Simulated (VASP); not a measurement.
# SiO2 in VASP: a series of runs

SiO2 is run at these levels: r2SCAN; tasks: single point.

Program: VASP 6.6.1. These are calculated values, not measurements. Logs are shortened: lines on timing, memory, paths and dates and some standing lists are left out, and cuts for length are marked.

### 1 The cell of the first run

The cell holds a slab with vacuum, 3 atoms: a = 2.599 Å, b = 2.599 Å, c = 28.129 Å, α = 90.00°, β = 90.00°, γ = 120.00°.

### 2 Single point, r2SCAN

POSCAR reads:

```
SiO2
1.0
    2.5989703723      0.0000000000      0.0000000000
   -1.2994851861      2.2507743661      0.0000000000
    0.0000000000      0.0000000000     28.1290830376
Si O
1 2
Direct
    0.3333333333      0.6666666667      0.3199535508
    0.6666666667      0.3333333333      0.3579923270
    0.6666666667      0.3333333333      0.2819147747
```

INCAR.step1 reads:

```
SYSTEM = SiO2
ALGO = Normal
DIPOL = 0.5 0.5 0.320
EDIFF = 1E-5
ENCUT = 580
GGA = PE
GGA_COMPAT = .False.
IDIPOL = 3
ISMEAR = 0
LASPH = .True.
LCHARG = .False.
LDIPOL = .True.
LREAL = .False.
LWAVE = .True.
NBANDS = 15
NELM = 120
NELMDL = -8
PREC = Accurate
SIGMA = 0.01
```

INCAR.step2 reads:

```
SYSTEM = SiO2
ALGO = Normal
DIPOL = 0.5 0.5 0.320
EDIFF = 1E-6
ENCUT = 580
GGA_COMPAT = .False.
IDIPOL = 3
ISIF = 2
ISMEAR = 0
ISTART = 1
LASPH = .True.
LCHARG = .False.
LDIPOL = .True.
LMIXTAU = .True.
LREAL = .False.
LWAVE = .False.
METAGGA = R2SCAN
NBANDS = 15
NELM = 120
PREC = Accurate
SIGMA = 0.01
```

KPOINTS reads:

```
k-points
0
Gamma
  9 9 1
  0 0 0
```

Potentials or basis: VASP PAW PBE potentials, release 64 (Si, O).

Launch:

```sh
$ cat potpaw_PBE.64/Si/POTCAR potpaw_PBE.64/O/POTCAR > POTCAR
$ cp INCAR.step1 INCAR
$ mpirun -np 1 vasp_std > vasp.out
$ cp INCAR.step2 INCAR
$ mpirun -np 1 vasp_std > vasp.out
```

OUTCAR:

```text
SYSTEM = SiO2
   EDIFF = 1E-6
   ENCUT = 580
   ISIF = 2
   ISMEAR = 0
   ISTART = 1
   LASPH = .True.
   LREAL = .False.
   METAGGA = R2SCAN
   NELM = 120
   PREC = Accurate

 ion  position               nearest neighbor table
   1  0.333  0.667  0.320-   3 1.84   3 1.84   3 1.84   2 1.84   2 1.84   2 1.84
   2  0.667  0.333  0.358-   1 1.84   1 1.84   1 1.84
   3  0.667  0.333  0.282-   1 1.84   1 1.84   1 1.84

  LATTYP: Found a hexagonal cell.
 ALAT       =     2.5989703723
 C/A-ratio  =    10.8231641797

  Lattice vectors:

 A1 = (   2.5989703723,   0.0000000000,   0.0000000000)
 A2 = (  -1.2994851861,   2.2507743661,   0.0000000000)
 A3 = (   0.0000000000,   0.0000000000,  28.1290830376)

Analysis of symmetry for initial positions (statically):
=====================================================================
 Subroutine PRICEL returns:
 Original cell was already a primitive cell.

 Routine SETGRP: Setting up the symmetry group for a
 hexagonal supercell.

 Subroutine GETGRP returns: Found 12 space group operations
 (whereof  6 operations were pure point group operations)
 out of a pool of 24 trial point group operations.

The static configuration has the point symmetry C_3v.
 The point group associated with its full space group is D_3h.

Analysis of symmetry for dynamics (positions and initial velocities):
=====================================================================
 Subroutine PRICEL returns:
 Original cell was already a primitive cell.

 Routine SETGRP: Setting up the symmetry group for a
 hexagonal supercell.

 Subroutine GETGRP returns: Found 12 space group operations
 (whereof  6 operations were pure point group operations)
 out of a pool of 24 trial point group operations.

The dynamic configuration has the point symmetry C_3v.
 The point group associated with its full space group is D_3h.

 Subroutine INISYM returns: Found 12 space group operations
 (whereof  6 operations are pure point group operations),
 and found     1 'primitive' translations

----------------------------------------------------------------------------------------

                                     Primitive cell

  volume of cell :     164.5466

  direct lattice vectors                    reciprocal lattice vectors
     2.598970372  0.000000000  0.000000000     0.384767757  0.222145768  0.000000000
    -1.299485186  2.250774366  0.000000000     0.000000000  0.444291536  0.000000000
     0.000000000  0.000000000 28.129083038     0.000000000  0.000000000  0.035550395

  length of vectors
     2.598970372  2.598970372 28.129083038     0.444291536  0.444291536  0.035550395

  position of ions in fractional coordinates (direct lattice)
     0.333333333  0.666666667  0.319953551
     0.666666667  0.333333333  0.357992327
     0.666666667  0.333333333  0.281914775

  ion indices of the primitive-cell ions
   primitive index   ion index
                 1           1
                 2           2
                 3           3

----------------------------------------------------------------------------------------

 KPOINTS: k-points

Automatic generation of k-mesh.
 Grid dimensions read from file:
 generate k-points for:    9    9    1

 Generating k-lattice:

  Cartesian coordinates                     Fractional coordinates (reciprocal lattice)
     0.042751973  0.024682863  0.000000000     0.111111111 -0.000000000  0.000000000
     0.000000000  0.049365726  0.000000000     0.000000000  0.111111111  0.000000000
     0.000000000  0.000000000  0.035550395     0.000000000  0.000000000  1.000000000

  Length of vectors
     0.049365726  0.049365726  0.035550395

  Shift w.r.t. Gamma in fractional coordinates (k-lattice)
     0.000000000  0.000000000  0.000000000

 Subroutine IBZKPT returns following result:
 ===========================================

 Found     12 irreducible k-points:

 Following reciprocal coordinates:
            Coordinates               Weight
  0.000000  0.000000  0.000000      1.000000
  0.111111  0.000000  0.000000      6.000000
  0.222222  0.000000  0.000000      6.000000
  0.333333  0.000000  0.000000      6.000000
  0.444444  0.000000  0.000000      6.000000
  0.111111  0.111111  0.000000      6.000000
  0.222222  0.111111  0.000000     12.000000
  0.333333  0.111111  0.000000     12.000000
  0.444444  0.111111  0.000000      6.000000
  0.222222  0.222222  0.000000      6.000000
  0.333333  0.222222  0.000000     12.000000
  0.333333  0.333333  0.000000      2.000000
   k-points           NKPTS =     12   k-points in BZ     NKDIM =     12   number of bands    NBANDS=     15
   number of dos      NEDOS =    301   number of ions     NIONS =      3
   total plane-waves  NPLWV =  89600
   dimension x,y,z NGX =    20 NGY =   20 NGZ =  224
   dimension x,y,z NGXF=    40 NGYF=   40 NGZF=  448
   ions per type =               1   2
   NGX,Y,Z   is equivalent  to a cutoff of  12.79, 12.79, 13.24 a.u.
   NGXF,Y,Z  is equivalent  to a cutoff of  25.59, 25.59, 26.48 a.u.
 SYSTEM =  SiO2
   PREC   = accura    normal or accurate (medium, high low for compatibility)
   ISTART =      1    job   : 0-new  1-cont  2-samecut
   ICHARG =      0    charge: 1-file 2-atom 10-const
   ISPIN  =      1    spin polarized calculation?
   LNONCOLLINEAR =      F non collinear calculations
   LSORBIT =      F    spin-orbit coupling
   LASPH  =      T    aspherical Exc in radial PAW
   ENCUT  =  580.0 eV  42.63 Ry    6.53 a.u.   5.10  5.10 55.24*2*pi/ulx,y,z
   NELM   =    120;   NELMIN=  2; NELMDL=  0     # of ELM steps
   EDIFF  = 0.1E-05   stopping-criterion for ELM
   LREAL  =      F    real-space projection
   EDIFFG = 0.1E-04   stopping-criterion for IOM
   NSW    =      0    number of steps for IOM
   IBRION =     -1    ionic relax: 0-MD 1-quasi-New 2-CG
   NFREE  =      0    steps in history (QN), initial steepest desc. (CG)
   ISIF   =      2    stress and relaxation
   ISYM   =      2    0-nonsym 1-usesym 2-fastsym
   POTIM  = 0.5000    time-step for ionic-motion
   TEBEG  =    0.0;   TEEND  =   0.0 temperature during run
   PSTRESS=    0.0 pullay stress
   NELECT =      16.0000    total number of electrons
   NUPDOWN=      -1.0000    fix difference up-down
   EMIN   =  10.00;   EMAX   =-10.00  energy-range for DOS
   EFERMI =   0.00;   METHOD = LEGACY
   ISMEAR =     0;   SIGMA  =   0.01  broadening in eV -4-tet -1-fermi 0-gaus
   EFERMI_NEDOS =   21; number of points for ismear=-14 and -15
   IALGO  =     38    algorithm
   IMIX   =      4    mixing-type and parameters
     AMIX     =   0.40;   BMIX     =  1.00
     AMIX_MAG =   1.60;   BMIX_MAG =  1.00
  volume/ion in A,a.u.               =      54.85       370.14
  Fermi-wavevector in a.u.,A,eV,Ry     =   0.752810  1.422604  7.710727  0.566722
  Thomas-Fermi vector in A             =   1.850106
   LORBIT       =      0    0 simple, 1 ext, 2 COOP (PROOUT), +10 PAW based schemes
   METAGGA = R2SCAN    functional components
   LHFCALC =     F    Hartree Fock is set to
   AEXX    =    0.0000 exact exchange contribution
   IVDW    =     0    specifies the selected vdW correction
   LEPSILON=     F    determine dielectric tensor
   LRPA    =     F    only Hartree local field effects (RPA)
 non-spin polarized calculation
 Gauss-broadening in eV      SIGMA  =   0.01
  energy-cutoff  :      580.00
  volume of cell :      164.55
 maximum number of plane-waves:      5253
   NGX = 11   NGY = 11   NGZ =111

 dipolmoment           0.000000      0.000000      0.000000 electrons x Angstroem

 number of electron      16.0000005 magnetization

 dipolmoment           0.000000      0.000000     -0.000001 electrons x Angstroem

 Free energy of the ion-electron system (eV)
  ---------------------------------------------------
  ext. energy  EPLUGINS =         0.00000000
  ---------------------------------------------------
  free energy    TOTEN  =       -26.23833929 eV

  energy without entropy =      -26.23833929  energy(sigma->0) =      -26.23833929

 E-fermi :  -6.7292     XC(G=0):  -2.1458

 val. band max:       -6.7946269712   @ k =   0.3333   0.3333   0.0000
 cond. band min:      -2.5780358958   @ k =   0.0000   0.0000   0.0000
 fundamental gap:      4.2165910754
 Fermi energy:        -6.7291876698

 k-point     1 :       0.0000    0.0000    0.0000
  band No.  band energies     occupation
      1     -29.8461      2.00000
      2     -26.4486      2.00000
      3     -13.5414      2.00000
      4      -9.0381      2.00000
      5      -9.0381      2.00000
      6      -8.0001      2.00000
      7      -7.4950      2.00000
      8      -7.4950      2.00000
      9      -2.5780      0.00000
     10       2.3480      0.00000
     11       2.3589      0.00000
     12       2.6514      0.00000
     13       2.8588      0.00000
     14       3.4946      0.00000
     15       3.5481      0.00000

 k-point     2 :       0.1111    0.0000    0.0000
  band No.  band energies     occupation
      1     -29.6296      2.00000
      2     -26.2832      2.00000
      3     -13.3996      2.00000
      4     -10.2073      2.00000
      5      -9.2503      2.00000
      6      -8.2771      2.00000
      7      -7.8821      2.00000
      8      -7.6523      2.00000
      9      -1.7818      0.00000
     10       2.7162      0.00000
     11       2.7422      0.00000
     12       2.9972      0.00000
     13       3.2760      0.00000
     14       3.8317      0.00000
     15       4.0920      0.00000
[... 149 lines left out ...]
      3     -15.7902      2.00000
      4     -13.2002      2.00000
      5     -12.3218      2.00000
      6     -11.2336      2.00000
      7     -10.2817      2.00000
      8      -6.8609      2.00000
      9      -0.6389      0.00000
     10       2.1937      0.00000
     11       7.0024      0.00000
     12       7.8740      0.00000
     13       9.0896      0.00000
     14       9.2248      0.00000
     15       9.4642      0.00000

 k-point    12 :       0.3333    0.3333    0.0000
  band No.  band energies     occupation
      1     -27.1408      2.00000
      2     -24.4945      2.00000
      3     -14.9643      2.00000
      4     -14.7653      2.00000
      5     -11.9537      2.00000
      6     -11.1597      2.00000
      7     -11.1090      2.00000
      8      -6.7946      2.00000
      9      -0.4226      0.00000
     10       2.2540      0.00000
     11       8.0941      0.00000
     12       8.4725      0.00000
     13       9.3859      0.00000
     14      10.3591      0.00000
     15      11.1959      0.00000

------------------------ aborting loop because EDIFF is reached ----------------------------------------

 vacuum level on the upper side and lower side of the slab       (xc-potential included)        -0.012        -0.025

  FORCE on cell =-STRESS in cart. coord.  units (eV):
  Direction    XX          YY          ZZ          XY          YZ          ZX
  --------------------------------------------------------------------------------------
  -------------------------------------------------------------------------------------
  Total        0.1757042      0.1757042      0.0013101      0.0000000      0.0000000      0.0000000
  in kB        1.7108186      1.7108186      0.0127565      0.0000000      0.0000000      0.0000000
  external PRESSURE =       1.1447979 kB  Pullay stress =       0.0000000 kB

 VOLUME and BASIS-vectors are now :
 -----------------------------------------------------------------------------
  energy-cutoff  :      580.00
  volume of cell :      164.55
      direct lattice vectors                 reciprocal lattice vectors
     2.598970372  0.000000000  0.000000000     0.384767757  0.222145768  0.000000000
    -1.299485186  2.250774366  0.000000000     0.000000000  0.444291536  0.000000000
     0.000000000  0.000000000 28.129083038     0.000000000  0.000000000  0.035550395

 POSITION                                       TOTAL-FORCE (eV/Angst)
 -----------------------------------------------------------------------------------
     -0.00000      1.50052      9.00000        -0.000000     -0.000000     -0.000000
      1.29949      0.75026     10.07000         0.000000      0.000000      0.040506
      1.29949      0.75026      7.93000         0.000000      0.000000     -0.040506
 -----------------------------------------------------------------------------------
    total drift:                               -0.000001      0.000000     -0.000081

  FREE ENERGIE OF THE ION-ELECTRON SYSTEM (eV)
  ---------------------------------------------------
  free  energy   TOTEN  =       -26.2383392870 eV

  energy  without entropy=      -26.2383392870  energy(sigma->0) =      -26.23833929

 vacuum level on the upper side and lower side of the slab         2.343         2.327
```

Run time: 4.3 min. Hardware: 1 thread of Intel Xeon 8481C, shared host; peak memory 0.32 GiB.

Results:

* Free energy: -26.2383 eV
* Largest force: 0.041 eV/Å
* Band gap on the k mesh: 4.22 eV (least direct gap 4.92 eV)

Forces on the atoms (eV/Å):
```
Si   0.000  0.000  0.000
O    0.000  0.000  0.041
O    0.000  0.000 -0.041
```

Levels at points of the mesh, in eV from the valence-band top:
| k point | band 6 | band 7 | band 8 | band 9 | band 10 | band 11 |
| --- | --- | --- | --- | --- | --- | --- |
| (0.00, 0.00, 0.00) | -1.21 | -0.70 | -0.70 | 4.22 | 9.14 | 9.15 |

Caveat: the PAW data sets were made with another functional, which shifts forces and pressure a little.

### 3 Single point, r2SCAN

POSCAR is that of step 2.

INCAR.step1 reads:

```
PREC = Accurate
ENCUT = 580
ISMEAR = 0
SIGMA = 0.01
LREAL = False
LASPH = True
NELM = 120
LDIPOL = True
IDIPOL = 3
DIPOL = 0.5 0.5 0.320
NBANDS = 15
GGA = PE
ALGO = Normal
EDIFF = 1E-5
LWAVE = True
LCHARG = False
GGA_COMPAT = False
NELMDL = -8
```

INCAR.step2 reads:

```
PREC = Accurate
ENCUT = 580
EDIFF = 1E-6
ISMEAR = 0
SIGMA = 0.01
LREAL = False
LASPH = True
NELM = 120
ALGO = Normal
ISIF = 2
LWAVE = False
LCHARG = False
LDIPOL = True
IDIPOL = 3
DIPOL = 0.5 0.5 0.320
METAGGA = R2SCAN
LMIXTAU = True
NBANDS = 15
ISTART = 1
GGA_COMPAT = False
```

KPOINTS reads:

```
regular mesh
0
Gamma
  6 6 1
```

Potentials or basis: VASP PAW PBE potentials, release 64 (Si, O).

Launch:

```sh
$ cat potpaw_PBE.64/Si/POTCAR potpaw_PBE.64/O/POTCAR > POTCAR
$ cp INCAR.step1 INCAR
$ mpirun -np 1 vasp_std > vasp.out
$ cp INCAR.step2 INCAR
$ mpirun -np 1 vasp_std > vasp.out
```

Run time: 2.1 min. Hardware: 1 thread of Intel Xeon (Emerald Rapids), shared host; peak memory 0.31 GiB.

Results (log left out):

```yaml
Free_energy: -26.2346 eV
Largest_force: 0.039 eV/Å
Band_gap_on_the_k_mesh: 4.22 eV (least direct gap 4.89 eV)
```

Forces on the atoms (eV/Å):
```
Si   0.000  0.000  0.000
O    0.000  0.000  0.039
O    0.000  0.000 -0.039
```

Levels at points of the mesh, in eV from the valence-band top:
| k point | band 5 | band 6 | band 7 | band 8 | band 9 | band 10 | band 11 | band 12 |
| --- | --- | --- | --- | --- | --- | --- | --- | --- |
| (0.00, 0.00, 0.00) | -2.24 | -1.21 | -0.70 | -0.70 | 4.22 | 9.14 | 9.15 | 9.44 |
| (0.50, 0.00, 0.00) | -4.63 | -3.79 | -1.91 | -0.14 | 4.76 | 7.84 | 12.63 | 14.22 |

Caveat: the k points lie up to 0.47 Å⁻¹ apart; the PAW data sets were made with another functional, which shifts forces and pressure a little.
